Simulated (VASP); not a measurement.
# Si2Ni (Fm-3m) in VASP: a series of runs

The runs below take Si2Ni through single point, with PBE.

All numbers are computed with VASP 6.6.1; they aren't measurements. Logs are shortened: lines on timing, memory, paths and dates and some standing lists are left out, and cuts for length are marked.

**1. The cell of the first run**

The structure is cubic, space group Fm-3m (No. 225). The conventional cell has a = 5.390 Å, b = 5.390 Å, c = 5.390 Å, α = 90.00°, β = 90.00°, γ = 90.00°. Within 3.1 Å of Ni (site symmetry m-3m) lie 8 Si at 2.33 Å. Si (site symmetry -43m) has 4 Ni at 2.33 Å and 6 Si at 2.69 to 2.70 Å within 3.1 Å.

**2. Single point, PBE**

The input, INCAR:

```
ALGO     = Normal         # electronic algorithm
EDIFF    = 1E-6           # SCF threshold, eV
ENCUT    = 600            # plane-wave cutoff, eV
GGA      = PE             # functional
GGA_COMPAT= False        
ISIF     = 2              # what is computed and relaxed
ISMEAR   = 0              # smearing method
LASPH    = True           # aspherical terms in the spheres
LCHARG   = True           # write CHGCAR
LELF     = True           # ELF
LREAL    = False          # projectors in reciprocal space
LVHAR    = True         
LWAVE    = False          # write WAVECAR
NBANDS   = 16             # bands
NELM     = 120            # most SCF steps
PREC     = Accurate       # precision mode
SIGMA    = 0.1            # smearing width, eV
```

The input, KPOINTS:

```
k-points
0
Gamma
  14 14 14
```

The input, POSCAR:

```
Si2Ni
1.0
    0.0000000000      2.6950000000      2.6950000000
    2.6950000000      0.0000000000      2.6950000000
    2.6950000000      2.6950000000      0.0000000000
Ni Si
1 2
Direct
    0.0000000000      0.0000000000      0.0000000000
    0.2500000000      0.2500000000      0.2500000000
    0.7500000000      0.7500000000      0.7500000000
```

Potentials or basis: VASP PAW PBE potentials, release 64 (Ni, Si).

Started as:

```console
cat potpaw_PBE.64/Ni/POTCAR potpaw_PBE.64/Si/POTCAR > POTCAR
mpirun -np 1 vasp_std > vasp.out
```

OUTCAR:

```text
EDIFF = 1E-6
   ENCUT = 600
   GGA = PE
   ISIF = 2
   ISMEAR = 0
   LASPH = True
   LREAL = False
   NELM = 120
   PREC = Accurate

 ion  position               nearest neighbor table
   1  0.000  0.000  0.000-   3 2.33   3 2.33   3 2.33   2 2.33   2 2.33   2 2.33   3 2.33   2 2.33

   2  0.250  0.250  0.250-   1 2.33   1 2.33   1 2.33   1 2.33   3 2.69   3 2.69   3 2.69   3 2.69
                             3 2.69   3 2.69
   3  0.750  0.750  0.750-   1 2.33   1 2.33   1 2.33   1 2.33   2 2.69   2 2.69   2 2.69   2 2.69
                             2 2.69   2 2.69

  LATTYP: Found a face centered cubic cell.
 ALAT       =     5.3900000000

  Lattice vectors:

 A1 = (   0.0000000000,   2.6950000000,   2.6950000000)
 A2 = (   2.6950000000,   0.0000000000,   2.6950000000)
 A3 = (   2.6950000000,   2.6950000000,   0.0000000000)

Analysis of symmetry for initial positions (statically):
=====================================================================
 Subroutine PRICEL returns:
 Original cell was already a primitive cell.

 Routine SETGRP: Setting up the symmetry group for a
 face centered cubic supercell.

 Subroutine GETGRP returns: Found 48 space group operations
 (whereof 48 operations were pure point group operations)
 out of a pool of 48 trial point group operations.

The static configuration has the point symmetry O_h .

Analysis of symmetry for dynamics (positions and initial velocities):
=====================================================================
 Subroutine PRICEL returns:
 Original cell was already a primitive cell.

 Routine SETGRP: Setting up the symmetry group for a
 face centered cubic supercell.

 Subroutine GETGRP returns: Found 48 space group operations
 (whereof 48 operations were pure point group operations)
 out of a pool of 48 trial point group operations.

The dynamic configuration has the point symmetry O_h .

 Subroutine INISYM returns: Found 48 space group operations
 (whereof 48 operations are pure point group operations),
 and found     1 'primitive' translations

----------------------------------------------------------------------------------------

                                     Primitive cell

  volume of cell :      39.1477

  direct lattice vectors                    reciprocal lattice vectors
     0.000000000  2.695000000  2.695000000    -0.185528757  0.185528757  0.185528757
     2.695000000  0.000000000  2.695000000     0.185528757 -0.185528757  0.185528757
     2.695000000  2.695000000  0.000000000     0.185528757  0.185528757 -0.185528757

  length of vectors
     3.811305551  3.811305551  3.811305551     0.321345233  0.321345233  0.321345233

  position of ions in fractional coordinates (direct lattice)
     0.000000000  0.000000000  0.000000000
     0.250000000  0.250000000  0.250000000
     0.750000000  0.750000000  0.750000000

  ion indices of the primitive-cell ions
   primitive index   ion index
                 1           1
                 2           2
                 3           3

----------------------------------------------------------------------------------------

 KPOINTS: k-points

Automatic generation of k-mesh.
 Grid dimensions read from file:
 generate k-points for:   14   14   14

 Generating k-lattice:

  Cartesian coordinates                     Fractional coordinates (reciprocal lattice)
    -0.013252054  0.013252054  0.013252054     0.071428571  0.000000000  0.000000000
     0.013252054 -0.013252054  0.013252054     0.000000000  0.071428571  0.000000000
     0.013252054  0.013252054 -0.013252054     0.000000000  0.000000000  0.071428571

  Length of vectors
     0.022953231  0.022953231  0.022953231

  Shift w.r.t. Gamma in fractional coordinates (k-lattice)
     0.000000000  0.000000000  0.000000000

 Subroutine IBZKPT returns following result:
 ===========================================

 Found    104 irreducible k-points:

 Following reciprocal coordinates:
            Coordinates               Weight
  0.000000  0.000000  0.000000      1.000000
  0.071429  0.000000  0.000000      8.000000
  0.142857  0.000000  0.000000      8.000000
  0.214286  0.000000  0.000000      8.000000
  0.285714  0.000000  0.000000      8.000000
  0.357143  0.000000  0.000000      8.000000
[... 16 lines left out ...]
  0.214286  0.142857  0.000000     24.000000
  0.285714  0.142857  0.000000     24.000000
 [... further k-points ...]
   k-points           NKPTS =    104   k-points in BZ     NKDIM =    104   number of bands    NBANDS=     16
   number of dos      NEDOS =    301   number of ions     NIONS =      3
   total plane-waves  NPLWV =  27000
   dimension x,y,z NGX =    30 NGY =   30 NGZ =   30
   dimension x,y,z NGXF=    60 NGYF=   60 NGZF=   60
   ions per type =               1   2
   NGX,Y,Z   is equivalent  to a cutoff of  13.09, 13.09, 13.09 a.u.
   NGXF,Y,Z  is equivalent  to a cutoff of  26.17, 26.17, 26.17 a.u.
 SYSTEM =  unknown system
   PREC   = accura    normal or accurate (medium, high low for compatibility)
   ISTART =      0    job   : 0-new  1-cont  2-samecut
   ICHARG =      2    charge: 1-file 2-atom 10-const
   ISPIN  =      1    spin polarized calculation?
   LNONCOLLINEAR =      F non collinear calculations
   LSORBIT =      F    spin-orbit coupling
   LASPH  =      T    aspherical Exc in radial PAW
   ENCUT  =  600.0 eV  44.10 Ry    6.64 a.u.   7.61  7.61  7.61*2*pi/ulx,y,z
   NELM   =    120;   NELMIN=  2; NELMDL= -5     # of ELM steps
   EDIFF  = 0.1E-05   stopping-criterion for ELM
   LREAL  =      F    real-space projection
[... 7 lines left out ...]
   TEBEG  =    0.0;   TEEND  =   0.0 temperature during run
   PSTRESS=    0.0 pullay stress
   NELECT =      18.0000    total number of electrons
   NUPDOWN=      -1.0000    fix difference up-down
   EMIN   =  10.00;   EMAX   =-10.00  energy-range for DOS
   EFERMI =   0.00;   METHOD = LEGACY
   ISMEAR =     0;   SIGMA  =   0.10  broadening in eV -4-tet -1-fermi 0-gaus
   EFERMI_NEDOS =   21; number of points for ismear=-14 and -15
   IALGO  =     38    algorithm
   IMIX   =      4    mixing-type and parameters
     AMIX     =   0.40;   BMIX     =  1.00
     AMIX_MAG =   1.60;   BMIX_MAG =  1.00
  volume/ion in A,a.u.               =      13.05        88.06
  Fermi-wavevector in a.u.,A,eV,Ry     =   1.263563  2.387788 21.722945  1.596591
  Thomas-Fermi vector in A             =   2.396913
   LORBIT       =      0    0 simple, 1 ext, 2 COOP (PROOUT), +10 PAW based schemes
   GGA     = PE    functional components
   LHFCALC =     F    Hartree Fock is set to
   AEXX    =    0.0000 exact exchange contribution
   IVDW    =     0    specifies the selected vdW correction
   LEPSILON=     F    determine dielectric tensor
   LRPA    =     F    only Hartree local field effects (RPA)
 non-spin polarized calculation
 Gauss-broadening in eV      SIGMA  =   0.10
  energy-cutoff  :      600.00
  volume of cell :       39.15
 maximum number of plane-waves:      1326
   NGX = 15   NGY = 15   NGZ = 15

 number of electron      17.9999991 magnetization

 Free energy of the ion-electron system (eV)
  ---------------------------------------------------
  ext. energy  EPLUGINS =         0.00000000
  ---------------------------------------------------
  free energy    TOTEN  =       -17.35368263 eV

  energy without entropy =      -17.34934797  energy(sigma->0) =      -17.35151530

 E-fermi :  10.6325     XC(G=0): -11.6273

 val. band max:       10.5888282515   @ k =  -0.0714   0.0714   0.0000
 cond. band min:      10.6557394257   @ k =  -0.2143   0.1429   0.0000
 fundamental gap:      0.0669111742
 Fermi energy:        10.6325103222

 k-point     1 :       0.0000    0.0000    0.0000
  band No.  band energies     occupation
      1      -3.3521      2.00000
      2       5.3282      2.00000
      3       5.3282      2.00000
      4       5.3282      2.00000
      5       7.0314      2.00000
      6       7.0314      2.00000
[... 8 lines left out ...]
     15      15.3302      0.00000
     16      15.3302      0.00000

 k-point     2 :       0.0714    0.0000    0.0000
  band No.  band energies     occupation
      1      -3.2759      2.00000
      2       5.1741      2.00000
      3       5.3527      2.00000
      4       5.3527      2.00000
      5       7.0166      2.00000
      6       7.0166      2.00000
[... 8 lines left out ...]
     15      15.0098      0.00000
     16      15.1914      0.00000

 k-point     3 :       0.1429    0.0000    0.0000
  band No.  band energies     occupation
      1      -3.0482      2.00000
      2       4.7341      2.00000
      3       5.4216      2.00000
      4       5.4216      2.00000
      5       6.9817      2.00000
      6       6.9817      2.00000
[... 8 lines left out ...]
     15      14.8491      0.00000
     16      15.2329      0.00000

 k-point     4 :       0.2143    0.0000    0.0000
  band No.  band energies     occupation
      1      -2.6719      2.00000
      2       4.0536      2.00000
      3       5.5200      2.00000
      4       5.5200      2.00000
      5       6.9527      2.00000
      6       6.9527      2.00000
[... 8 lines left out ...]
     15      15.5468      0.00000
     16      16.2621      0.00000

 k-point     5 :       0.2857    0.0000    0.0000
  band No.  band energies     occupation
      1      -2.1526      2.00000
      2       3.1872      2.00000
      3       5.6219      2.00000
      4       5.6219      2.00000
      5       6.9650      2.00000
      6       6.9650      2.00000
[... 8 lines left out ...]
     15      16.5850      0.00000
     16      17.3317      0.00000

 k-point     6 :       0.3571    0.0000    0.0000
  band No.  band energies     occupation
      1      -1.5000      2.00000
      2       2.2128      2.00000
      3       5.6992      2.00000
      4       5.6992      2.00000
      5       7.0425      2.00000
      6       7.0425      2.00000
[... 8 lines left out ...]
     15      17.7710      0.00000
     16      18.4763      0.00000

 k-point     7 :       0.4286    0.0000    0.0000
  band No.  band energies     occupation
      1      -0.7365      2.00000
      2       1.2240      2.00000
      3       5.7398      2.00000
      4       5.7398      2.00000
      5       6.9311      2.00000
      6       7.1592      2.00000
[... 8 lines left out ...]
     15      19.0128      0.00000
     16      19.7126      0.00000

 k-point     8 :       0.5000    0.0000    0.0000
  band No.  band energies     occupation
      1      -0.0937      2.00000
      2       0.5006      2.00000
      3       5.7513      2.00000
      4       5.7513      2.00000
      5       6.8363      2.00000
      6       7.2210      2.00000
[... 8 lines left out ...]
     15      19.8157      0.00000
     16      20.6633      0.00000

 k-point     9 :       0.0714    0.0714    0.0000
  band No.  band energies     occupation
      1      -3.2505      2.00000
      2       5.1758      2.00000
      3       5.3374      2.00000
      4       5.3374      2.00000
      5       6.9690      2.00000
      6       7.0510      2.00000
[... 8 lines left out ...]
     15      15.4604      0.00000
     16      15.4604      0.00000
[... 172 lines left out ...]
 k-point    19 :      -0.2143    0.0714    0.0000
  band No.  band energies     occupation
      1      -2.4479      2.00000
      2       3.7755      2.00000
      3       5.4207      2.00000
      4       5.6490      2.00000
      5       6.8196      2.00000
      6       7.0480      2.00000
[... 8 lines left out ...]
     15      15.8747      0.00000
     16      17.4745      0.00000

 k-point    20 :      -0.1429    0.0714    0.0000
  band No.  band energies     occupation
      1      -2.8719      2.00000
      2       4.4839      2.00000
      3       5.3630      2.00000
      4       5.5232      2.00000
      5       6.8770      2.00000
      6       7.0345      2.00000
[... 8 lines left out ...]
     15      15.3446      0.00000
     16      16.2915      0.00000

 k-point    21 :      -0.0714    0.0714    0.0000
  band No.  band energies     occupation
      1      -3.1492      2.00000
      2       4.9604      2.00000
      3       5.3377      2.00000
      4       5.4173      2.00000
      5       6.9536      2.00000
      6       7.0335      2.00000
[... 8 lines left out ...]
     15      14.7448      0.00000
     16      15.6246      0.00000

 k-point    22 :       0.1429    0.1429    0.0000
  band No.  band energies     occupation
      1      -2.9470      2.00000
      2       4.7937      2.00000
      3       5.3691      2.00000
      4       5.3691      2.00000
      5       6.7678      2.00000
      6       7.1064      2.00000
[... 8 lines left out ...]
     15      16.0057      0.00000
     16      16.0057      0.00000

 k-point    23 :       0.2143    0.1429    0.0000
  band No.  band energies     occupation
      1      -2.6709      2.00000
      2       4.4183      2.00000
      3       5.4130      2.00000
      4       5.4391      2.00000
      5       6.6205      2.00000
      6       7.1350      2.00000
[... 8 lines left out ...]
     15      16.6896      0.00000
     16      16.7949      0.00000

 k-point    24 :       0.2857    0.1429    0.0000
  band No.  band energies     occupation
      1      -2.2488      2.00000
      2       3.7940      2.00000
      3       5.4906      2.00000
      4       5.5348      2.00000
      5       6.4964      2.00000
      6       7.1647      2.00000
[... 8 lines left out ...]
     15      17.6775      0.00000
     16      17.9302      0.00000

 [... further k-points ...]
[... 5 lines left out ...]
  --------------------------------------------------------------------------------------
  -------------------------------------------------------------------------------------
  Total        1.1548505      1.1548505      1.1548505      0.0000000     -0.0000000     -0.0000000
  in kB       47.2639541     47.2639541     47.2639541      0.0000000     -0.0000000     -0.0000000
  external PRESSURE =      47.2639541 kB  Pullay stress =       0.0000000 kB

 VOLUME and BASIS-vectors are now :
 -----------------------------------------------------------------------------
  energy-cutoff  :      600.00
  volume of cell :       39.15
      direct lattice vectors                 reciprocal lattice vectors
     0.000000000  2.695000000  2.695000000    -0.185528757  0.185528757  0.185528757
     2.695000000  0.000000000  2.695000000     0.185528757 -0.185528757  0.185528757
     2.695000000  2.695000000  0.000000000     0.185528757  0.185528757 -0.185528757

 POSITION                                       TOTAL-FORCE (eV/Angst)
 -----------------------------------------------------------------------------------
      0.00000      0.00000      0.00000        -0.000000      0.000000     -0.000000
      1.34750      1.34750      1.34750        -0.000000     -0.000000     -0.000000
      4.04250      4.04250      4.04250         0.000000      0.000000      0.000000
 -----------------------------------------------------------------------------------
    total drift:                                0.000000     -0.000000     -0.000000

  FREE ENERGIE OF THE ION-ELECTRON SYSTEM (eV)
  ---------------------------------------------------
  free  energy   TOTEN  =       -17.3536826269 eV

  energy  without entropy=      -17.3493479714  energy(sigma->0) =      -17.35151530
```

Wall time 2.1 min (1 thread of Intel Xeon (Emerald Rapids), shared host); peak memory 0.22 GiB.

Results:

```yaml
Free_energy: -17.3537 eV
Pressure: 4.7 GPa
Band_gap_on_the_k_mesh: zero (bands 9 and 10 overlap by 2.12 eV)
```

Levels at points of the mesh, in eV from the Fermi level:
```csv
k point,band 7,band 8,band 9,band 10,band 11,band 12
"(0.00, 0.00, 0.00)",-0.28,1.67,1.67,1.67,2.22,2.22
"(0.50, 0.00, 0.00)",-3.41,-1.51,-1.51,1.76,1.76,1.76
"(0.50, 0.50, 0.00)",-3.69,-3.52,-3.19,-0.45,1.35,7.68
```

Caveat: the cell stands under pressure. Spin polarisation is off, so any magnetic state and its effect on volume and gap are missing.

**3. Single point, PBE**

The input, INCAR:

```
SYSTEM = Si2Ni
PREC = Accurate
ENCUT = 600
EDIFF = 1E-6
ISMEAR = 0
SIGMA = 0.1
LREAL = .False.
LASPH = .True.
NELM = 120
ALGO = Normal
ISIF = 2
LWAVE = .False.
LCHARG = .False.
GGA = PE
NBANDS = 16
GGA_COMPAT = .False.
```

The input, KPOINTS:

```
Automatic mesh
0
Gamma
  14 14 14
  0 0 0
```

POSCAR is that of step 2.

Potentials or basis: VASP PAW PBE potentials, release 64 (Ni, Si).

Started as:

```console
cat potpaw_PBE.64/Ni/POTCAR potpaw_PBE.64/Si/POTCAR > POTCAR
mpirun -np 1 vasp_std > vasp.out
```

Wall time 79 s (1 thread of Intel Xeon 8481C, shared host); peak memory 0.22 GiB.

The run converged. Its results:

```
Free energy            : -17.3537 eV
Pressure               : 4.7 GPa
Band gap on the k mesh : zero (bands 9 and 10 overlap by 2.12 eV)
```

Levels at points of the mesh, in eV from the Fermi level:
```csv
k point,band 5,band 6,band 7,band 8,band 9,band 10,band 11,band 12,band 13,band 14
"(0.00, 0.00, 0.00)",-3.60,-3.60,-0.28,1.67,1.67,1.67,2.22,2.22,2.22,4.70
"(0.50, 0.00, 0.00)",-3.80,-3.41,-3.41,-1.51,-1.51,1.76,1.76,1.76,2.62,9.18
"(0.50, 0.50, 0.00)",-4.62,-3.69,-3.69,-3.52,-3.19,-0.45,1.35,7.68,8.33,8.33
```

Caveat: the cell stands under pressure.

The gap in the log of VASP goes by the Fermi energy; the results here count the filled bands.